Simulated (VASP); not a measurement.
# AgI2 (Fd-3m) in VASP: single point with PBE+U

Aim: the single point of AgI2 with PBE+U.

Everything below comes from runs of VASP 6.6.1. Logs are shortened: lines on timing, memory, paths and dates and some standing lists are left out, and cuts for length are marked.

### 1 The cell of the first run

Symmetry: Fd-3m, No. 227, cubic system. The conventional cell has a = 9.088 Å, b = 9.088 Å, c = 9.088 Å, α = 90.00°, β = 90.00°, γ = 90.00°. Ag (site symmetry -43m) has 12 I at 3.77 Å and 4 Ag at 3.94 Å within 4.9 Å. Within 4.2 Å of I (site symmetry -3m) lie 6 I at 3.21 Å and 6 Ag at 3.77 Å.

### 2 Single point, PBE+U

Input file INCAR:

```
  ALGO = Normal
  EDIFF = 1E-6
  ENCUT = 500
  GGA = PE
  GGA_COMPAT = False
  ISIF = 2
  ISMEAR = 1
  LASPH = True
  LCHARG = False
  LDAU = True
  LDAUJ = 0 0
  LDAUL = 2 -1
  LDAUPRINT = 1
  LDAUTYPE = 2
  LDAUU = 5 0
  LMAXMIX = 4
  LREAL = False
  LWAVE = False
  NBANDS = 34
  NELM = 200
  PREC = Accurate
  SIGMA = 0.005
```

Input file KPOINTS:

```
k-points
0
Gamma
  4 4 4
```

Input file POSCAR:

```
AgI2
1.0
    0.0000000000      4.5442100000      4.5442100000
    4.5442100000      0.0000000000      4.5442100000
    4.5442100000      4.5442100000      0.0000000000
Ag I
2 4
Direct
    0.0000000000      0.0000000000      0.0000000000
    0.2500000000      0.2500000000      0.2500000000
    0.6250000000      0.6250000000      0.6250000000
    0.1250000000      0.6250000000      0.6250000000
    0.6250000000      0.6250000000      0.1250000000
    0.6250000000      0.1250000000      0.6250000000
```

Potentials or basis: VASP PAW PBE potentials, release 64 (Ag, I).

Launch:

```bash
$ cat potpaw_PBE.64/Ag/POTCAR potpaw_PBE.64/I/POTCAR > POTCAR
$ mpirun -np 1 vasp_std > vasp.out
```

OUTCAR:

```text
EDIFF = 1E-6
   ENCUT = 500
   GGA = PE
   ISIF = 2
   ISMEAR = 1
   LASPH = True
   LREAL = False
   NELM = 200
   PREC = Accurate

 ion  position               nearest neighbor table
   1  0.000  0.000  0.000-
   2  0.250  0.250  0.250-
   3  0.625  0.625  0.625-   4 3.21   5 3.21   6 3.21   5 3.21   6 3.21   4 3.21
   4  0.125  0.625  0.625-   3 3.21   5 3.21   6 3.21   3 3.21   5 3.21   6 3.21
   5  0.625  0.625  0.125-   3 3.21   3 3.21   4 3.21   6 3.21   6 3.21   4 3.21
   6  0.625  0.125  0.625-   3 3.21   5 3.21   3 3.21   4 3.21   5 3.21   4 3.21

  LATTYP: Found a face centered cubic cell.
 ALAT       =     9.0884200000

  Lattice vectors:

 A1 = (   0.0000000000,   4.5442100000,   4.5442100000)
 A2 = (   4.5442100000,   0.0000000000,   4.5442100000)
 A3 = (   4.5442100000,   4.5442100000,   0.0000000000)

Analysis of symmetry for initial positions (statically):
=====================================================================
 Subroutine PRICEL returns:
 Original cell was already a primitive cell.

 Routine SETGRP: Setting up the symmetry group for a
 face centered cubic supercell.

 Subroutine GETGRP returns: Found 48 space group operations
 (whereof 24 operations were pure point group operations)
 out of a pool of 48 trial point group operations.

The static configuration has the point symmetry T_d .
 The point group associated with its full space group is O_h .

Analysis of symmetry for dynamics (positions and initial velocities):
=====================================================================
 Subroutine PRICEL returns:
 Original cell was already a primitive cell.

 Routine SETGRP: Setting up the symmetry group for a
 face centered cubic supercell.

 Subroutine GETGRP returns: Found 48 space group operations
 (whereof 24 operations were pure point group operations)
 out of a pool of 48 trial point group operations.

The dynamic configuration has the point symmetry T_d .
 The point group associated with its full space group is O_h .

 Subroutine INISYM returns: Found 48 space group operations
 (whereof 24 operations are pure point group operations),
 and found     1 'primitive' translations

----------------------------------------------------------------------------------------

                                     Primitive cell

  volume of cell :     187.6745

  direct lattice vectors                    reciprocal lattice vectors
     0.000000000  4.544210000  4.544210000    -0.110030126  0.110030126  0.110030126
     4.544210000  0.000000000  4.544210000     0.110030126 -0.110030126  0.110030126
     4.544210000  4.544210000  0.000000000     0.110030126  0.110030126 -0.110030126

  length of vectors
     6.426483412  6.426483412  6.426483412     0.190577769  0.190577769  0.190577769

  position of ions in fractional coordinates (direct lattice)
     0.000000000  0.000000000  0.000000000
     0.250000000  0.250000000  0.250000000
     0.625000000  0.625000000  0.625000000
     0.125000000  0.625000000  0.625000000
     0.625000000  0.625000000  0.125000000
     0.625000000  0.125000000  0.625000000

  ion indices of the primitive-cell ions
   primitive index   ion index
                 1           1
                 2           2
                 3           3
[... 90 lines left out ...]
   IVDW    =     0    specifies the selected vdW correction
   LEPSILON=     F    determine dielectric tensor
   LRPA    =     F    only Hartree local field effects (RPA)
 non-spin polarized calculation
 Methfessel and Paxton  Order N= 1 SIGMA  =   0.01
  energy-cutoff  :      500.00
  volume of cell :      187.67
 maximum number of plane-waves:      4801
 NGX is ok and might be reduce to    48
   NGX = 23   NGY = 23   NGZ = 23

atom =   1  type =  1  l = 2

 onsite density matrix

spin component  1

  0.9559 -0.0000  0.0000 -0.0000  0.0000
 -0.0000  0.9559 -0.0000  0.0000 -0.0000
  0.0000 -0.0000  0.9577  0.0000  0.0000
 -0.0000  0.0000  0.0000  0.9559  0.0000
  0.0000 -0.0000  0.0000  0.0000  0.9577

spin component  2

  0.9559 -0.0000  0.0000 -0.0000  0.0000
 -0.0000  0.9559 -0.0000  0.0000 -0.0000
  0.0000 -0.0000  0.9577  0.0000  0.0000
 -0.0000  0.0000  0.0000  0.9559  0.0000
  0.0000 -0.0000  0.0000  0.0000  0.9577

 occupancies and eigenvectors

  o =  0.9559  v =  1.0000  0.0000  0.0000  0.0000  0.0000  0.0000  0.0000  0.0000  0.0000  0.0000      0.0000  0.0000  0.0000  0.0000  0.0000  0.0000  0.0000  0.0000  0.0000  0.0000
  o =  0.9559  v =  0.0000 -0.9521 -0.0000  0.3057 -0.0000  0.0000  0.0000  0.0000  0.0000  0.0000      0.0000  0.0000  0.0000  0.0000  0.0000  0.0000  0.0000  0.0000  0.0000  0.0000
  o =  0.9559  v =  0.0000  0.0000  0.0000  0.0000  0.0000  1.0000  0.0000  0.0000  0.0000  0.0000      0.0000  0.0000  0.0000  0.0000  0.0000  0.0000  0.0000  0.0000  0.0000  0.0000
  o =  0.9559  v =  0.0000  0.0000  0.0000  0.0000  0.0000  0.0000 -0.9521 -0.0000  0.3057 -0.0000      0.0000  0.0000  0.0000  0.0000  0.0000  0.0000  0.0000  0.0000  0.0000  0.0000
  o =  0.9559  v =  0.0000 -0.3057  0.0000 -0.9521 -0.0000  0.0000  0.0000  0.0000  0.0000  0.0000      0.0000  0.0000  0.0000  0.0000  0.0000  0.0000  0.0000  0.0000  0.0000  0.0000
  o =  0.9559  v =  0.0000  0.0000  0.0000  0.0000  0.0000  0.0000 -0.3057  0.0000 -0.9521 -0.0000      0.0000  0.0000  0.0000  0.0000  0.0000  0.0000  0.0000  0.0000  0.0000  0.0000
  o =  0.9577  v =  0.0000 -0.0000  0.9772  0.0000 -0.2125  0.0000  0.0000  0.0000  0.0000  0.0000      0.0000  0.0000  0.0000  0.0000  0.0000  0.0000  0.0000  0.0000  0.0000  0.0000
  o =  0.9577  v =  0.0000  0.0000  0.0000  0.0000  0.0000  0.0000 -0.0000  0.9772  0.0000 -0.2125      0.0000  0.0000  0.0000  0.0000  0.0000  0.0000  0.0000  0.0000  0.0000  0.0000
  o =  0.9577  v =  0.0000  0.0000  0.0000  0.0000  0.0000  0.0000  0.0000 -0.2125 -0.0000 -0.9772      0.0000  0.0000  0.0000  0.0000  0.0000  0.0000  0.0000  0.0000  0.0000  0.0000
  o =  0.9577  v =  0.0000  0.0000 -0.2125 -0.0000 -0.9772  0.0000  0.0000  0.0000  0.0000  0.0000      0.0000  0.0000  0.0000  0.0000  0.0000  0.0000  0.0000  0.0000  0.0000  0.0000

atom =   2  type =  1  l = 2

 onsite density matrix

spin component  1

  0.9559 -0.0000 -0.0000 -0.0000  0.0000
 -0.0000  0.9559 -0.0000  0.0000 -0.0000
 -0.0000 -0.0000  0.9577  0.0000 -0.0000
 -0.0000  0.0000  0.0000  0.9559 -0.0000
  0.0000 -0.0000 -0.0000 -0.0000  0.9577

spin component  2

  0.9559 -0.0000 -0.0000 -0.0000  0.0000
 -0.0000  0.9559 -0.0000  0.0000 -0.0000
 -0.0000 -0.0000  0.9577  0.0000 -0.0000
 -0.0000  0.0000  0.0000  0.9559 -0.0000
  0.0000 -0.0000 -0.0000 -0.0000  0.9577

 occupancies and eigenvectors

  o =  0.9559  v =  1.0000  0.0000  0.0000  0.0000  0.0000  0.0000  0.0000  0.0000  0.0000  0.0000      0.0000  0.0000  0.0000  0.0000  0.0000  0.0000  0.0000  0.0000  0.0000  0.0000
  o =  0.9559  v =  0.0000  0.0000  0.0000  0.0000  0.0000  1.0000  0.0000  0.0000  0.0000  0.0000      0.0000  0.0000  0.0000  0.0000  0.0000  0.0000  0.0000  0.0000  0.0000  0.0000
  o =  0.9559  v =  0.0000 -0.0752 -0.0000 -0.9972 -0.0000  0.0000  0.0000  0.0000  0.0000  0.0000      0.0000  0.0000  0.0000  0.0000  0.0000  0.0000  0.0000  0.0000  0.0000  0.0000
  o =  0.9559  v =  0.0000  0.0000  0.0000  0.0000  0.0000  0.0000 -0.0752 -0.0000 -0.9972 -0.0000      0.0000  0.0000  0.0000  0.0000  0.0000  0.0000  0.0000  0.0000  0.0000  0.0000
  o =  0.9559  v =  0.0000 -0.9972  0.0000  0.0752  0.0000  0.0000  0.0000  0.0000  0.0000  0.0000      0.0000  0.0000  0.0000  0.0000  0.0000  0.0000  0.0000  0.0000  0.0000  0.0000
  o =  0.9559  v =  0.0000  0.0000  0.0000  0.0000  0.0000  0.0000 -0.9972  0.0000  0.0752  0.0000      0.0000  0.0000  0.0000  0.0000  0.0000  0.0000  0.0000  0.0000  0.0000  0.0000
  o =  0.9577  v =  0.0000  0.0000  0.9878 -0.0000  0.1558  0.0000  0.0000  0.0000  0.0000  0.0000      0.0000  0.0000  0.0000  0.0000  0.0000  0.0000  0.0000  0.0000  0.0000  0.0000
  o =  0.9577  v =  0.0000  0.0000  0.0000  0.0000  0.0000  0.0000  0.0000  0.9878 -0.0000  0.1558      0.0000  0.0000  0.0000  0.0000  0.0000  0.0000  0.0000  0.0000  0.0000  0.0000
  o =  0.9577  v =  0.0000  0.0000  0.0000  0.0000  0.0000  0.0000  0.0000 -0.1558 -0.0000  0.9878      0.0000  0.0000  0.0000  0.0000  0.0000  0.0000  0.0000  0.0000  0.0000  0.0000
  o =  0.9577  v =  0.0000  0.0000 -0.1558 -0.0000  0.9878  0.0000  0.0000  0.0000  0.0000  0.0000      0.0000  0.0000  0.0000  0.0000  0.0000  0.0000  0.0000  0.0000  0.0000  0.0000

 number of electron      49.9999996 magnetization

 Free energy of the ion-electron system (eV)
  ---------------------------------------------------
  ext. energy  EPLUGINS =         0.00000000
  ---------------------------------------------------
  free energy    TOTEN  =        -3.93579416 eV

  energy without entropy =       -3.93570601  energy(sigma->0) =       -3.93576477

 E-fermi :   5.5855     XC(G=0):  -9.2549

 val. band max:        5.5676260538   @ k =   0.2500   0.0000   0.0000
 cond. band min:       5.5855240496   @ k =   0.5000   0.0000   0.0000
 fundamental gap:      0.0178979958
 Fermi energy:         5.5855240196

 k-point     1 :       0.0000    0.0000    0.0000
  band No.  band energies     occupation
      1      -9.3728      2.00000
      2      -6.8073      2.00000
      3      -6.8073      2.00000
      4      -6.8073      2.00000
      5      -1.7770      2.00000
      6      -0.3966      2.00000
[... 285 lines left out ...]
     33      11.3054      0.00000
     34      11.3054      0.00000

------------------------ aborting loop because EDIFF is reached ----------------------------------------

  FORCE on cell =-STRESS in cart. coord.  units (eV):
  Direction    XX          YY          ZZ          XY          YZ          ZX
  --------------------------------------------------------------------------------------
  -------------------------------------------------------------------------------------
  Total        7.7067467      7.7067467      7.7067467     -0.0000000     -0.0000000      0.0000000
  in kB       65.7925156     65.7925156     65.7925156     -0.0000000     -0.0000000      0.0000000
  external PRESSURE =      65.7925156 kB  Pullay stress =       0.0000000 kB

 VOLUME and BASIS-vectors are now :
 -----------------------------------------------------------------------------
  energy-cutoff  :      500.00
  volume of cell :      187.67
      direct lattice vectors                 reciprocal lattice vectors
     0.000000000  4.544210000  4.544210000    -0.110030126  0.110030126  0.110030126
     4.544210000  0.000000000  4.544210000     0.110030126 -0.110030126  0.110030126
     4.544210000  4.544210000  0.000000000     0.110030126  0.110030126 -0.110030126

 POSITION                                       TOTAL-FORCE (eV/Angst)
 -----------------------------------------------------------------------------------
      0.00000      0.00000      0.00000        -0.000000     -0.000000     -0.000000
      2.27210      2.27210      2.27210         0.000000     -0.000000      0.000000
      5.68026      5.68026      5.68026        -0.000000      0.000000     -0.000000
      5.68026      3.40816      3.40816        -0.000000      0.000000     -0.000000
      3.40816      3.40816      5.68026        -0.000000      0.000000     -0.000000
      3.40816      5.68026      3.40816        -0.000000      0.000000     -0.000000
 -----------------------------------------------------------------------------------
    total drift:                               -0.000000     -0.000000     -0.000000

  FREE ENERGIE OF THE ION-ELECTRON SYSTEM (eV)
  ---------------------------------------------------
  free  energy   TOTEN  =        -3.9357941552 eV

  energy  without entropy=       -3.9357060125  energy(sigma->0) =       -3.93576477
```

It took 42 s on 1 thread of Intel Xeon 8481C, shared host; peak memory 0.33 GiB.

What came out:

```
Free energy            : -3.9358 eV
Pressure               : 6.6 GPa
Band gap on the k mesh : zero (bands 25 and 26 overlap by 1.12 eV)
```

Eigenvalues of the final occupation matrices:
```csv
site,spin,trace,eigenvalues
site 1 d,1,4.78,0.96 0.96 0.96 0.96 0.96
site 1 d,2,4.78,0.96 0.96 0.96 0.96 0.96
site 2 d,1,4.78,0.96 0.96 0.96 0.96 0.96
site 2 d,2,4.78,0.96 0.96 0.96 0.96 0.96
```

Caveat: the cell stands under pressure; spin-orbit coupling is left out, which moves the levels of the heavy elements; U without spin polarisation on a metal has little footing.
